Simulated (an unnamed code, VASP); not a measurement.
**AlGeIr3 in VASP and in the unnamed code**

The input INCAR:

```
ALGO = Fast
EDIFF = 1E-7
EDIFFG = -0.04
ENCUT = 600
GGA = PE
IBRION = 2
ISIF = 3
ISMEAR = 0
LASPH = True
LCHARG = False
LREAL = False
LWAVE = False
NELM = 60
NSW = 90
PREC = Accurate
SIGMA = 0.1
```

File KPOINTS:

```
k-points
0
Gamma
  4 4 4
```

Contents of POSCAR:

```
AlGeIr3
1.0
    4.0651960800      0.0000000000      0.0000000000
    0.0000000000      4.0651960800      0.0000000000
    0.0000000000      0.0000000000      4.0651960800
Al Ge Ir
1 1 3
Direct
    0.5000000000      0.5000000000      0.5000000000
    0.0000000000      0.0000000000      0.0000000000
    0.5000000000      0.5000000000      0.0000000000
    0.5000000000      0.0000000000      0.5000000000
    0.0000000000      0.5000000000      0.5000000000
```

Input for the unnamed code:

```yaml
crystal:
  lattice:
    - [4.06519608, 0.0, 0.0]
    - [0.0, 4.06519608, 0.0]
    - [0.0, 0.0, 4.06519608]
  atoms:
    - { symbol: Al, position: [0.5, 0.5, 0.5] }
    - { symbol: Ge, position: [0.0, 0.0, 0.0] }
    - { symbol: Ir, position: [0.5, 0.5, 0.0] }
    - { symbol: Ir, position: [0.5, 0.0, 0.5] }
    - { symbol: Ir, position: [0.0, 0.5, 0.5] }
basis:
  ecutwfc: 420
kpoints:
  mp_grid: { grid: [4, 4, 4] }
hamiltonian:
  xc: pbe
scf:
  occupations: { method: gaussian, width: 0.1 }
  lower_state_search: "off"
output:
  forces: true
  stress: true
  eigenvalues: true
relax:
  adjacent_minimum: "off"
  f_tol: 0.04
  max_steps: 70
  cell: { stress_tol: 0.4 }
```

Change from the starting cell: species swapped into the CdNi3N type (Pm-3m, No. 221).

Alike in both runs: task relaxation of cell and atoms; functional PBE; k mesh 4 × 4 × 4; occupations gaussian, width 0.1 eV; no spin polarisation.

|  | VASP | unnamed code |
| --- | --- | --- |
| version | VASP 6.6.1 | unnamed code |
| potentials or method | VASP PAW PBE potentials, release 64 (Al, Ge_d, Ir), cutoff 600 eV | scalar-relativistic, plane waves, PAW |
| valence electrons in the cell | 44 | 68 |

|  | VASP | unnamed code | unnamed code less VASP |
| --- | --- | --- | --- |
| gap on the k mesh at the Fermi level, each at its own relaxed structure (eV) | none | none | - |
| relaxed volume (Å³/atom) | 18.19 | 18.14 | -0.052 |
| relaxed cell length with the largest relative difference (Å) | 4.497 | 4.493 | -0.0043 |

A gap of «none» marks a metal or a gap that the smearing closes. VASP's potentials hold 44 valence electrons a cell and the unnamed code's 68, so a difference there can come from the potentials and not from the codes.

The k mesh is coarse, so the values compare programs but aren't converged. Neither program's run includes spin-orbit coupling. Noted on VASP's run: the volume moved by over 15 %.

Cost of the runs:

- unnamed code: 10 s of wall time on 1 thread of an Intel Xeon Gold 6455B (Sapphire Rapids), started by `dft run input.yaml --threads 1 --pin off --max-ram 2560MiB --backend cpu --events-out ev --progress --plain --runs-dir out`.

Each run was timed once on a host shared with other jobs, which can slow it. The unnamed code's time covers its whole relaxation, of 8 steps. The unnamed code was a development build.
